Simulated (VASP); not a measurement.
# MgCd2O3 (P-3m1) in VASP: further runs

Runs on MgCd2O3. Level: PBE. Tasks: single point.

Everything below comes from runs of VASP 6.6.1. Logs are shortened: lines on timing, memory, paths and dates and some standing lists are left out, and cuts for length are marked.

## 1. The cell of the first run

Symmetry: P-3m1, No. 164, trigonal system. Conventional cell: a = 3.239 Å, b = 3.239 Å, c = 8.090 Å, α = 90.00°, β = 90.00°, γ = 120.00°. Mg (site symmetry -3m) has 6 O at 2.19 Å within 2.9 Å. Within 3.5 Å of Cd (site symmetry 3m) lie 6 O at 2.35 to 2.38 Å and 3 Mg at 3.21 Å and 9 Cd at 3.24 to 3.42 Å. O (site symmetry 3m) has 3 Mg at 2.19 Å and 3 Cd at 2.38 Å and 3 O at 2.95 Å within 3.0 Å. Within 3.1 Å of O (site symmetry -3m) lie 6 Cd at 2.35 Å.

## 2. Single point, PBE

File INCAR:

```
SYSTEM = MgCd2O3
PREC = Accurate ; ENCUT = 840
EDIFF = 1E-6 ; ISMEAR = 0
SIGMA = 0.02 ; LREAL = .False.
LASPH = .True. ; NELM = 120
ALGO = Normal ; ISIF = 2
LWAVE = .False. ; LCHARG = .True.
GGA = PE ; LELF = .True.
LVHAR = .True. ; NBANDS = 43
GGA_COMPAT = .False.
```

File KPOINTS:

```
Automatic mesh
0
Gamma
  12 12 4
  0 0 0
```

File POSCAR:

```
MgCd2O3
1.0
    3.2385399515      0.0000000000      0.0000000000
   -1.6192699758      2.8046578692      0.0000000000
    0.0000000000      0.0000000000      8.0896072522
Mg Cd O
1 2 3
Direct
    0.0000000000      0.0000000000      0.5000000000
    0.6666666667      0.3333333333      0.8232435534
    0.3333333333      0.6666666667      0.1767564466
    0.3333333333      0.6666666667      0.6413403241
    0.6666666667      0.3333333333      0.3586596759
    0.0000000000      0.0000000000      0.0000000000
```

Potentials or basis: VASP PAW PBE potentials, release 64 (Mg_sv, Cd_sv_GW, O).

Command:

```bash
$ cat potpaw_PBE.64/Mg_sv/POTCAR potpaw_PBE.64/Cd_sv_GW/POTCAR potpaw_PBE.64/O/POTCAR > POTCAR
$ mpirun -np 1 vasp_std > vasp.out
```

OUTCAR:

```text
SYSTEM = MgCd2O3
   PREC = Accurate
   ENCUT = 840
   EDIFF = 1E-6
   ISMEAR = 0
   LREAL = .False.
   LASPH = .True.
   NELM = 120
   ISIF = 2
   GGA = PE

 ion  position               nearest neighbor table
   1  0.000  0.000  0.500-
   2  0.667  0.333  0.823-
   3  0.333  0.667  0.177-
   4  0.333  0.667  0.641-
   5  0.667  0.333  0.359-
   6  0.000  0.000  0.000-

  LATTYP: Found a hexagonal cell.
 ALAT       =     3.2385399515
 C/A-ratio  =     2.4979180042

  Lattice vectors:

 A1 = (   3.2385399515,   0.0000000000,   0.0000000000)
 A2 = (  -1.6192699758,   2.8046578692,   0.0000000000)
 A3 = (   0.0000000000,   0.0000000000,   8.0896072522)

Analysis of symmetry for initial positions (statically):
=====================================================================
 Subroutine PRICEL returns:
 Original cell was already a primitive cell.

 Routine SETGRP: Setting up the symmetry group for a
 hexagonal supercell.

 Subroutine GETGRP returns: Found 12 space group operations
 (whereof 12 operations were pure point group operations)
 out of a pool of 24 trial point group operations.

The static configuration has the point symmetry D_3d.

Analysis of symmetry for dynamics (positions and initial velocities):
=====================================================================
 Subroutine PRICEL returns:
 Original cell was already a primitive cell.

 Routine SETGRP: Setting up the symmetry group for a
 hexagonal supercell.

 Subroutine GETGRP returns: Found 12 space group operations
 (whereof 12 operations were pure point group operations)
 out of a pool of 24 trial point group operations.

The dynamic configuration has the point symmetry D_3d.

 Subroutine INISYM returns: Found 12 space group operations
 (whereof 12 operations are pure point group operations),
 and found     1 'primitive' translations

----------------------------------------------------------------------------------------

                                     Primitive cell

  volume of cell :      73.4779

  direct lattice vectors                    reciprocal lattice vectors
     3.238539951  0.000000000  0.000000000     0.308781122  0.178274864  0.000000000
    -1.619269976  2.804657869  0.000000000     0.000000000  0.356549728  0.000000000
     0.000000000  0.000000000  8.089607252     0.000000000  0.000000000  0.123615396

  length of vectors
     3.238539951  3.238539952  8.089607252     0.356549728  0.356549728  0.123615396

  position of ions in fractional coordinates (direct lattice)
     0.000000000  0.000000000  0.500000000
     0.666666667  0.333333333  0.823243553
     0.333333333  0.666666667  0.176756447
     0.333333333  0.666666667  0.641340324
     0.666666667  0.333333333  0.358659676
     0.000000000  0.000000000  0.000000000

  ion indices of the primitive-cell ions
   primitive index   ion index
                 1           1
                 2           2
                 3           3
                 4           4
                 5           5
                 6           6

----------------------------------------------------------------------------------------

 KPOINTS: Automatic mesh

Automatic generation of k-mesh.
 Grid dimensions read from file:
 generate k-points for:   12   12    4

 Generating k-lattice:

  Cartesian coordinates                     Fractional coordinates (reciprocal lattice)
     0.025731760  0.014856239  0.000000000     0.083333333  0.000000000  0.000000000
     0.000000000  0.029712477  0.000000000     0.000000000  0.083333333  0.000000000
     0.000000000  0.000000000  0.030903849     0.000000000  0.000000000  0.250000000

  Length of vectors
     0.029712477  0.029712477  0.030903849

  Shift w.r.t. Gamma in fractional coordinates (k-lattice)
     0.000000000  0.000000000  0.000000000

 Subroutine IBZKPT returns following result:
 ===========================================

 Found     69 irreducible k-points:

 Following reciprocal coordinates:
            Coordinates               Weight
  0.000000  0.000000  0.000000      1.000000
  0.083333  0.000000  0.000000      6.000000
  0.166667  0.000000  0.000000      6.000000
  0.250000  0.000000  0.000000      6.000000
  0.333333  0.000000  0.000000      6.000000
  0.416667  0.000000  0.000000      6.000000
[... 16 lines left out ...]
  0.166667  0.000000  0.250000      6.000000
  0.000000  0.166667  0.250000      6.000000
 [... further k-points ...]
   k-points           NKPTS =     69   k-points in BZ     NKDIM =     69   number of bands    NBANDS=     43
   number of dos      NEDOS =    301   number of ions     NIONS =      6
   total plane-waves  NPLWV =  81920
   dimension x,y,z NGX =    32 NGY =   32 NGZ =   80
   dimension x,y,z NGXF=    64 NGYF=   64 NGZF=  160
   ions per type =               1   2   3
   NGX,Y,Z   is equivalent  to a cutoff of  16.43, 16.43, 16.44 a.u.
   NGXF,Y,Z  is equivalent  to a cutoff of  32.85, 32.85, 32.88 a.u.
 SYSTEM =  MgCd2O3
   PREC   = accura    normal or accurate (medium, high low for compatibility)
   ISTART =      0    job   : 0-new  1-cont  2-samecut
   ICHARG =      2    charge: 1-file 2-atom 10-const
   ISPIN  =      1    spin polarized calculation?
   LNONCOLLINEAR =      F non collinear calculations
   LSORBIT =      F    spin-orbit coupling
   LASPH  =      T    aspherical Exc in radial PAW
   ENCUT  =  840.0 eV  61.74 Ry    7.86 a.u.   7.65  7.65 19.12*2*pi/ulx,y,z
   NELM   =    120;   NELMIN=  2; NELMDL= -5     # of ELM steps
   EDIFF  = 0.1E-05   stopping-criterion for ELM
   LREAL  =      F    real-space projection
   EDIFFG = 0.1E-04   stopping-criterion for IOM
   NSW    =      0    number of steps for IOM
   IBRION =     -1    ionic relax: 0-MD 1-quasi-New 2-CG
   NFREE  =      0    steps in history (QN), initial steepest desc. (CG)
   ISIF   =      2    stress and relaxation
   ISYM   =      2    0-nonsym 1-usesym 2-fastsym
   POTIM  = 0.5000    time-step for ionic-motion
   TEBEG  =    0.0;   TEEND  =   0.0 temperature during run
   PSTRESS=    0.0 pullay stress
   NELECT =      68.0000    total number of electrons
   NUPDOWN=      -1.0000    fix difference up-down
   EMIN   =  10.00;   EMAX   =-10.00  energy-range for DOS
   EFERMI =   0.00;   METHOD = LEGACY
   ISMEAR =     0;   SIGMA  =   0.02  broadening in eV -4-tet -1-fermi 0-gaus
   EFERMI_NEDOS =   21; number of points for ismear=-14 and -15
   IALGO  =     38    algorithm
   IMIX   =      4    mixing-type and parameters
     AMIX     =   0.40;   BMIX     =  1.00
     AMIX_MAG =   1.60;   BMIX_MAG =  1.00
  volume/ion in A,a.u.               =      12.25        82.64
  Fermi-wavevector in a.u.,A,eV,Ry     =   1.595361  3.014795 34.629227  2.545176
  Thomas-Fermi vector in A             =   2.693292
   LORBIT       =      0    0 simple, 1 ext, 2 COOP (PROOUT), +10 PAW based schemes
   GGA     = PE    functional components
   LHFCALC =     F    Hartree Fock is set to
   AEXX    =    0.0000 exact exchange contribution
   IVDW    =     0    specifies the selected vdW correction
   LEPSILON=     F    determine dielectric tensor
   LRPA    =     F    only Hartree local field effects (RPA)
 non-spin polarized calculation
 Gauss-broadening in eV      SIGMA  =   0.02
  energy-cutoff  :      840.00
  volume of cell :       73.48
 maximum number of plane-waves:      4101
 NGX is ok and might be reduce to    32

 number of electron      67.9999998 magnetization

 Free energy of the ion-electron system (eV)
  ---------------------------------------------------
  ext. energy  EPLUGINS =         0.00000000
  ---------------------------------------------------
  free energy    TOTEN  =       -27.27924240 eV

  energy without entropy =      -27.27924240  energy(sigma->0) =      -27.27924240

 E-fermi :   4.3582     XC(G=0): -11.5567

 val. band max:        4.0463592253   @ k =   0.5000   0.0000   0.5000
 cond. band min:       4.6463731360   @ k =   0.0000   0.0000   0.0000
 fundamental gap:      0.6000139107
 Fermi energy:         4.3581714360

 k-point     1 :       0.0000    0.0000    0.0000
  band No.  band energies     occupation
      1     -96.2624      2.00000
      2     -96.2621      2.00000
      3     -69.0546      2.00000
      4     -57.3579      2.00000
      5     -57.3579      2.00000
      6     -57.3572      2.00000
[... 35 lines left out ...]
     42      18.1768      0.00000
     43      18.1768      0.00000

 k-point     2 :       0.0833    0.0000    0.0000
  band No.  band energies     occupation
      1     -96.2623      2.00000
      2     -96.2620      2.00000
      3     -69.0544      2.00000
      4     -57.3591      2.00000
      5     -57.3584      2.00000
      6     -57.3583      2.00000
[... 35 lines left out ...]
     42      17.5916      0.00000
     43      18.2293      0.00000

 k-point     3 :       0.1667    0.0000    0.0000
  band No.  band energies     occupation
      1     -96.2621      2.00000
      2     -96.2618      2.00000
      3     -69.0541      2.00000
      4     -57.3624      2.00000
      5     -57.3616      2.00000
      6     -57.3592      2.00000
[... 35 lines left out ...]
     42      17.0992      0.00000
     43      17.7381      0.00000

 k-point     4 :       0.2500    0.0000    0.0000
  band No.  band energies     occupation
      1     -96.2618      2.00000
      2     -96.2616      2.00000
      3     -69.0536      2.00000
      4     -57.3668      2.00000
      5     -57.3661      2.00000
      6     -57.3604      2.00000
[... 863 lines left out ...]
     42      17.4969      0.00000
     43      17.8831      0.00000

 k-point    23 :       0.1667    0.0000    0.2500
  band No.  band energies     occupation
      1     -96.2621      2.00000
      2     -96.2618      2.00000
      3     -69.0541      2.00000
      4     -57.3624      2.00000
      5     -57.3617      2.00000
      6     -57.3592      2.00000
[... 35 lines left out ...]
     42      16.8888      0.00000
     43      17.4773      0.00000

 k-point    24 :       0.0000    0.1667    0.2500
  band No.  band energies     occupation
      1     -96.2621      2.00000
      2     -96.2618      2.00000
      3     -69.0541      2.00000
      4     -57.3624      2.00000
      5     -57.3616      2.00000
      6     -57.3592      2.00000
[... 35 lines left out ...]
     42      17.1362      0.00000
     43      17.5869      0.00000

 [... further k-points ...]

------------------------ aborting loop because EDIFF is reached ----------------------------------------

  FORCE on cell =-STRESS in cart. coord.  units (eV):
  Direction    XX          YY          ZZ          XY          YZ          ZX
  --------------------------------------------------------------------------------------
  -------------------------------------------------------------------------------------
  Total       -0.1018826     -0.1018826     -0.1041487      0.0000000      0.0000000      0.0000000
  in kB       -2.2215395     -2.2215395     -2.2709516      0.0000000      0.0000000      0.0000000
  external PRESSURE =      -2.2380102 kB  Pullay stress =       0.0000000 kB

 VOLUME and BASIS-vectors are now :
 -----------------------------------------------------------------------------
  energy-cutoff  :      840.00
  volume of cell :       73.48
      direct lattice vectors                 reciprocal lattice vectors
     3.238539951  0.000000000  0.000000000     0.308781122  0.178274864  0.000000000
    -1.619269976  2.804657869  0.000000000     0.000000000  0.356549728  0.000000000
     0.000000000  0.000000000  8.089607252     0.000000000  0.000000000  0.123615396

 POSITION                                       TOTAL-FORCE (eV/Angst)
 -----------------------------------------------------------------------------------
      0.00000      0.00000      4.04480        -0.000000      0.000000      0.000000
      1.61927      0.93489      6.65972        -0.000000      0.000000     -0.003183
     -0.00000      1.86977      1.42989         0.000000      0.000000      0.003183
     -0.00000      1.86977      5.18819        -0.000000     -0.000000      0.015980
      1.61927      0.93489      2.90142         0.000000      0.000000     -0.015980
      0.00000      0.00000      0.00000        -0.000000      0.000000      0.000000
 -----------------------------------------------------------------------------------
    total drift:                               -0.000000      0.000000      0.000000

  FREE ENERGIE OF THE ION-ELECTRON SYSTEM (eV)
  ---------------------------------------------------
  free  energy   TOTEN  =       -27.2792423987 eV

  energy  without entropy=      -27.2792423987  energy(sigma->0) =      -27.27924240
```

It took 4.9 min on 1 thread of AMD EPYC 9R45 (Zen 5), shared host; peak memory 0.54 GiB.

Results:

* Free energy: -27.2792 eV
* Pressure: -0.2 GPa
* Largest force: 0.016 eV/Å
* Band gap on the k mesh: 0.60 eV

Forces on the atoms (eV/Å):
```
Mg   0.000  0.000  0.000
Cd   0.000  0.000 -0.003
Cd   0.000  0.000  0.003
O    0.000  0.000  0.016
O    0.000  0.000 -0.016
O    0.000  0.000  0.000
```

Caveat: semilocal functionals underestimate gaps, and a narrow one can read as zero.

## 3. Single point, PBE

File INCAR:

```
PREC = Accurate ; ENCUT = 840
EDIFF = 1E-6 ; ISMEAR = 0
SIGMA = 0.02 ; LREAL = F
LASPH = T ; NELM = 120
ALGO = Normal ; ISIF = 2
LWAVE = F ; LCHARG = T
GGA = PE ; LELF = T
LVHAR = T ; NBANDS = 43
GGA_COMPAT = F
```

File KPOINTS:

```
regular mesh
0
Gamma
  12 12 4
```

POSCAR is that of step 2.

Potentials or basis: VASP PAW PBE potentials, release 64 (Mg_sv, Cd_sv_GW, O).

Command:

```bash
$ cat potpaw_PBE.64/Mg_sv/POTCAR potpaw_PBE.64/Cd_sv_GW/POTCAR potpaw_PBE.64/O/POTCAR > POTCAR
$ mpirun -np 1 vasp_std > vasp.out
```

It took 6.4 min on 1 thread of Intel Xeon Platinum 8375C at 2.90GHz (Ice Lake), shared host; peak memory 0.57 GiB.

It converged, with:

```
Free energy            : -27.2792 eV
Pressure               : -0.2 GPa
Largest force          : 0.016 eV/Å
Band gap on the k mesh : 0.60 eV
```

Forces on the atoms (eV/Å):
```
Mg   0.000  0.000  0.000
Cd   0.000  0.000 -0.003
Cd   0.000  0.000  0.003
O    0.000  0.000  0.016
O    0.000  0.000 -0.016
O    0.000  0.000  0.000
```

Levels at points of the mesh, in eV from the valence-band top:
```tsv
k point	band 32	band 33	band 34	band 35	band 36	band 37
(0.00, 0.00, 0.00)	-0.80	0.00	0.00	0.60	4.33	4.79
(0.50, 0.00, 0.00)	-0.81	-0.66	-0.35	4.62	5.56	6.27
(0.00, 0.00, 0.50)	-0.43	-0.13	-0.13	2.02	2.84	5.44
(0.50, 0.00, 0.50)	-1.33	-0.11	0.00	4.80	5.07	6.21
```

Caveat: semilocal functionals underestimate gaps, and a narrow one can read as zero.
